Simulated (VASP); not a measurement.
# BaZrO3 (v.bB) (Pm-3m) in VASP: single point with PBE

Aim: the single point of BaZrO3 (v.bB) with PBE.

Everything below comes from runs of VASP 6.6.1. Logs are shortened: lines on timing, memory, paths and dates and some standing lists are left out, and cuts for length are marked.

## (1) The cell of the first run

Symmetry: Pm-3m, No. 221, cubic system. Conventional cell: a = 4.227 Å, b = 4.227 Å, c = 4.227 Å, α = 90.00°, β = 90.00°, γ = 90.00°. Within 3.9 Å of Ba (site symmetry m-3m) lie 12 O at 2.99 Å and 8 Zr at 3.66 Å. Zr (site symmetry m-3m) has 6 O at 2.11 Å within 2.8 Å. Within 2.8 Å of O (site symmetry 4/mmm) lie 2 Zr at 2.11 Å.

## (2) Single point, PBE

Input file INCAR:

```
PREC = Accurate
ENCUT = 600
EDIFF = 1E-6
ISMEAR = 0
SIGMA = 0.02
LREAL = False
LASPH = True
NELM = 120
ALGO = Normal
ISIF = 2
LWAVE = False
LCHARG = True
GGA = PE
LELF = True
LVHAR = True
NBANDS = 28
GGA_COMPAT = False
```

Input file KPOINTS:

```
regular mesh
0
Gamma
  6 6 6
```

Input file POSCAR:

```
BaZrO3
1.0
    4.2272125848      0.0000000000      0.0000000000
    0.0000000000      4.2272125848      0.0000000000
    0.0000000000      0.0000000000      4.2272125848
Ba Zr O
1 1 3
Direct
    0.0000000000      0.0000000000      0.0000000000
    0.5000000000      0.5000000000      0.5000000000
    0.5000000000      0.5000000000      0.0000000000
    0.0000000000      0.5000000000      0.5000000000
    0.5000000000      0.0000000000      0.5000000000
```

Potentials or basis: VASP PAW PBE potentials, release 64 (Ba_sv, Zr_sv, O).

Started as:

```
$ cat potpaw_PBE.64/Ba_sv/POTCAR potpaw_PBE.64/Zr_sv/POTCAR potpaw_PBE.64/O/POTCAR > POTCAR
$ mpirun -np 1 vasp_std > vasp.out
```

OUTCAR:

```text
PREC = Accurate
   ENCUT = 600
   EDIFF = 1E-6
   ISMEAR = 0
   LREAL = False
   LASPH = True
   NELM = 120
   ISIF = 2
   GGA = PE

 ion  position               nearest neighbor table
   1  0.000  0.000  0.000-   3 2.99   4 2.99   5 2.99   4 2.99   5 2.99   3 2.99   4 2.99   4 2.99
                             3 2.99   5 2.99   5 2.99   3 2.99   2 3.66   2 3.66   2 3.66   2 3.66
   2  0.500  0.500  0.500-   3 2.11   4 2.11   5 2.11   3 2.11   5 2.11   4 2.11   1 3.66   1 3.66
                             1 3.66   1 3.66   1 3.66   1 3.66   1 3.66   1 3.66
   3  0.500  0.500  0.000-   2 2.11   2 2.11   1 2.99   1 2.99   1 2.99   1 2.99
   4  0.000  0.500  0.500-   2 2.11   2 2.11   1 2.99   1 2.99   1 2.99   1 2.99
   5  0.500  0.000  0.500-   2 2.11   2 2.11   1 2.99   1 2.99   1 2.99   1 2.99

  LATTYP: Found a simple cubic cell.
 ALAT       =     4.2272125848

  Lattice vectors:

 A1 = (   4.2272125848,   0.0000000000,   0.0000000000)
 A2 = (   0.0000000000,   4.2272125848,   0.0000000000)
 A3 = (   0.0000000000,   0.0000000000,   4.2272125848)

Analysis of symmetry for initial positions (statically):
=====================================================================
 Subroutine PRICEL returns:
 Original cell was already a primitive cell.

 Routine SETGRP: Setting up the symmetry group for a
 simple cubic supercell.

 Subroutine GETGRP returns: Found 48 space group operations
 (whereof 48 operations were pure point group operations)
 out of a pool of 48 trial point group operations.

The static configuration has the point symmetry O_h .

Analysis of symmetry for dynamics (positions and initial velocities):
=====================================================================
 Subroutine PRICEL returns:
 Original cell was already a primitive cell.

 Routine SETGRP: Setting up the symmetry group for a
 simple cubic supercell.

 Subroutine GETGRP returns: Found 48 space group operations
 (whereof 48 operations were pure point group operations)
 out of a pool of 48 trial point group operations.

The dynamic configuration has the point symmetry O_h .

 Subroutine INISYM returns: Found 48 space group operations
 (whereof 48 operations are pure point group operations),
 and found     1 'primitive' translations

----------------------------------------------------------------------------------------

                                     Primitive cell

  volume of cell :      75.5374

  direct lattice vectors                    reciprocal lattice vectors
     4.227212585  0.000000000  0.000000000     0.236562505  0.000000000  0.000000000
     0.000000000  4.227212585  0.000000000     0.000000000  0.236562505  0.000000000
     0.000000000  0.000000000  4.227212585     0.000000000  0.000000000  0.236562505

  length of vectors
     4.227212585  4.227212585  4.227212585     0.236562505  0.236562505  0.236562505

  position of ions in fractional coordinates (direct lattice)
     0.000000000  0.000000000  0.000000000
     0.500000000  0.500000000  0.500000000
     0.500000000  0.500000000  0.000000000
     0.000000000  0.500000000  0.500000000
     0.500000000  0.000000000  0.500000000

  ion indices of the primitive-cell ions
   primitive index   ion index
                 1           1
                 2           2
                 3           3
                 4           4
                 5           5

----------------------------------------------------------------------------------------

 KPOINTS: regular mesh

Automatic generation of k-mesh.
 Grid dimensions read from file:
 generate k-points for:    6    6    6

 Generating k-lattice:

  Cartesian coordinates                     Fractional coordinates (reciprocal lattice)
     0.039427084  0.000000000  0.000000000     0.166666667  0.000000000  0.000000000
     0.000000000  0.039427084  0.000000000     0.000000000  0.166666667  0.000000000
     0.000000000  0.000000000  0.039427084     0.000000000  0.000000000  0.166666667

  Length of vectors
     0.039427084  0.039427084  0.039427084

  Shift w.r.t. Gamma in fractional coordinates (k-lattice)
     0.000000000  0.000000000  0.000000000

 Subroutine IBZKPT returns following result:
 ===========================================

 Found     20 irreducible k-points:

 Following reciprocal coordinates:
            Coordinates               Weight
  0.000000  0.000000  0.000000      1.000000
  0.166667  0.000000  0.000000      6.000000
  0.333333  0.000000  0.000000      6.000000
  0.500000  0.000000  0.000000      3.000000
  0.166667  0.166667  0.000000     12.000000
  0.333333  0.166667  0.000000     24.000000
[... 12 lines left out ...]
  0.500000  0.500000  0.333333      6.000000
  0.500000  0.500000  0.500000      1.000000
   k-points           NKPTS =     20   k-points in BZ     NKDIM =     20   number of bands    NBANDS=     28
   number of dos      NEDOS =    301   number of ions     NIONS =      5
   total plane-waves  NPLWV =  46656
   dimension x,y,z NGX =    36 NGY =   36 NGZ =   36
   dimension x,y,z NGXF=    72 NGYF=   72 NGZF=   72
   ions per type =               1   1   3
   NGX,Y,Z   is equivalent  to a cutoff of  14.16, 14.16, 14.16 a.u.
   NGXF,Y,Z  is equivalent  to a cutoff of  28.32, 28.32, 28.32 a.u.
 SYSTEM =  unknown system
   PREC   = accura    normal or accurate (medium, high low for compatibility)
   ISTART =      0    job   : 0-new  1-cont  2-samecut
   ICHARG =      2    charge: 1-file 2-atom 10-const
   ISPIN  =      1    spin polarized calculation?
   LNONCOLLINEAR =      F non collinear calculations
   LSORBIT =      F    spin-orbit coupling
   LASPH  =      T    aspherical Exc in radial PAW
   ENCUT  =  600.0 eV  44.10 Ry    6.64 a.u.   8.44  8.44  8.44*2*pi/ulx,y,z
   NELM   =    120;   NELMIN=  2; NELMDL= -5     # of ELM steps
   EDIFF  = 0.1E-05   stopping-criterion for ELM
   LREAL  =      F    real-space projection
[... 7 lines left out ...]
   TEBEG  =    0.0;   TEEND  =   0.0 temperature during run
   PSTRESS=    0.0 pullay stress
   NELECT =      40.0000    total number of electrons
   NUPDOWN=      -1.0000    fix difference up-down
   EMIN   =  10.00;   EMAX   =-10.00  energy-range for DOS
   EFERMI =   0.00;   METHOD = LEGACY
   ISMEAR =     0;   SIGMA  =   0.02  broadening in eV -4-tet -1-fermi 0-gaus
   EFERMI_NEDOS =   21; number of points for ismear=-14 and -15
   IALGO  =     38    algorithm
   IMIX   =      4    mixing-type and parameters
     AMIX     =   0.40;   BMIX     =  1.00
     AMIX_MAG =   1.60;   BMIX_MAG =  1.00
  volume/ion in A,a.u.               =      15.11       101.95
  Fermi-wavevector in a.u.,A,eV,Ry     =   1.324466  2.502877 23.867470  1.754210
  Thomas-Fermi vector in A             =   2.453998
   LORBIT       =      0    0 simple, 1 ext, 2 COOP (PROOUT), +10 PAW based schemes
   GGA     = PE    functional components
   LHFCALC =     F    Hartree Fock is set to
   AEXX    =    0.0000 exact exchange contribution
   IVDW    =     0    specifies the selected vdW correction
   LEPSILON=     F    determine dielectric tensor
   LRPA    =     F    only Hartree local field effects (RPA)
 non-spin polarized calculation
 Gauss-broadening in eV      SIGMA  =   0.02
  energy-cutoff  :      600.00
  volume of cell :       75.54
 maximum number of plane-waves:      2560
 NGX is ok and might be reduce to    36
   NGX = 17   NGY = 17   NGZ = 17

 number of electron      40.0000022 magnetization

 Free energy of the ion-electron system (eV)
  ---------------------------------------------------
  ext. energy  EPLUGINS =         0.00000000
  ---------------------------------------------------
  free energy    TOTEN  =       -41.73101573 eV

  energy without entropy =      -41.73101573  energy(sigma->0) =      -41.73101573

 E-fermi :   3.7982     XC(G=0): -10.6424

 val. band max:        3.6073428033   @ k =   0.5000   0.5000   0.5000
 cond. band min:       6.7405374015   @ k =   0.0000   0.0000   0.0000
 fundamental gap:      3.1331945982
 Fermi energy:         3.7981963991

 k-point     1 :       0.0000    0.0000    0.0000
  band No.  band energies     occupation
      1     -43.5717      2.00000
      2     -21.7869      2.00000
      3     -21.6991      2.00000
      4     -21.6991      2.00000
      5     -21.6991      2.00000
      6     -12.7192      2.00000
[... 20 lines left out ...]
     27      10.7869      0.00000
     28      10.7869      0.00000

 k-point     2 :       0.1667    0.0000    0.0000
  band No.  band energies     occupation
      1     -43.5710      2.00000
      2     -21.8704      2.00000
      3     -21.6976      2.00000
      4     -21.6976      2.00000
      5     -21.6585      2.00000
      6     -12.7189      2.00000
[... 20 lines left out ...]
     27      10.7874      0.00000
     28      11.6178      0.00000

 k-point     3 :       0.3333    0.0000    0.0000
  band No.  band energies     occupation
      1     -43.5696      2.00000
      2     -21.9937      2.00000
      3     -21.6946      2.00000
      4     -21.6946      2.00000
      5     -21.6170      2.00000
      6     -12.8078      2.00000
[... 20 lines left out ...]
     27      11.0938      0.00000
     28      11.1894      0.00000

 k-point     4 :       0.5000    0.0000    0.0000
  band No.  band energies     occupation
      1     -43.5688      2.00000
      2     -22.0490      2.00000
      3     -21.6931      2.00000
      4     -21.6931      2.00000
      5     -21.6006      2.00000
      6     -12.8605      2.00000
[... 454 lines left out ...]
     27      11.7146      0.00000
     28      12.3849      0.00000

 k-point    19 :       0.5000    0.5000    0.3333
  band No.  band energies     occupation
      1     -43.5639      2.00000
      2     -21.9070      2.00000
      3     -21.9070      2.00000
      4     -21.8526      2.00000
      5     -21.6810      2.00000
      6     -11.8369      2.00000
[... 20 lines left out ...]
     27      11.9691      0.00000
     28      12.7003      0.00000

 k-point    20 :       0.5000    0.5000    0.5000
  band No.  band energies     occupation
      1     -43.5632      2.00000
      2     -21.9050      2.00000
      3     -21.9050      2.00000
      4     -21.9050      2.00000
      5     -21.6729      2.00000
      6     -11.5784      2.00000
[... 20 lines left out ...]
     27      12.5844      0.00000
     28      12.5844      0.00000

------------------------ aborting loop because EDIFF is reached ----------------------------------------

  FORCE on cell =-STRESS in cart. coord.  units (eV):
  Direction    XX          YY          ZZ          XY          YZ          ZX
  --------------------------------------------------------------------------------------
  -------------------------------------------------------------------------------------
  Total        0.3711340      0.3711340      0.3711340      0.0000000     -0.0000000      0.0000000
  in kB        7.8718902      7.8718902      7.8718902      0.0000000     -0.0000000      0.0000000
  external PRESSURE =       7.8718902 kB  Pullay stress =       0.0000000 kB

 VOLUME and BASIS-vectors are now :
 -----------------------------------------------------------------------------
  energy-cutoff  :      600.00
  volume of cell :       75.54
      direct lattice vectors                 reciprocal lattice vectors
     4.227212585  0.000000000  0.000000000     0.236562505  0.000000000  0.000000000
     0.000000000  4.227212585  0.000000000     0.000000000  0.236562505  0.000000000
     0.000000000  0.000000000  4.227212585     0.000000000  0.000000000  0.236562505

 POSITION                                       TOTAL-FORCE (eV/Angst)
 -----------------------------------------------------------------------------------
      0.00000      0.00000      0.00000         0.000000      0.000000      0.000000
      2.11361      2.11361      2.11361         0.000000      0.000000      0.000000
      2.11361      2.11361      0.00000         0.000000      0.000000      0.000000
      0.00000      2.11361      2.11361         0.000000      0.000000      0.000000
      2.11361      0.00000      2.11361         0.000000      0.000000      0.000000
 -----------------------------------------------------------------------------------
    total drift:                                0.000000      0.000000      0.000000

  FREE ENERGIE OF THE ION-ELECTRON SYSTEM (eV)
  ---------------------------------------------------
  free  energy   TOTEN  =       -41.7310157296 eV

  energy  without entropy=      -41.7310157296  energy(sigma->0) =      -41.73101573
```

Run time: 20 s. Hardware: 1 thread of Intel Xeon 6975P-C (Granite Rapids), shared host; peak memory 0.23 GiB.

Results:

```
Free energy            : -41.7310 eV
Pressure               : 0.8 GPa
Band gap on the k mesh : 3.13 eV, indirect (least direct gap 3.38 eV)
```

Levels at points of the mesh, in eV from the valence-band top:
```csv
k point,band 16,band 17,band 18,band 19,band 20,band 21,band 22,band 23,band 24,band 25
"(0.00, 0.00, 0.00)",-0.95,-0.95,-0.25,-0.25,-0.25,3.13,3.13,3.13,4.62,4.62
"(0.50, 0.00, 0.00)",-1.69,-1.69,-1.61,-0.49,-0.49,3.55,5.54,5.54,6.34,6.56
"(0.50, 0.50, 0.00)",-2.32,-0.93,-0.93,-0.85,-0.07,5.52,5.52,6.31,6.34,7.51
"(0.50, 0.50, 0.50)",-2.52,-2.52,0.00,0.00,0.00,5.88,5.88,5.88,6.78,6.78
```

Caveat: spin-orbit coupling is left out, which moves the levels of the heavy elements.
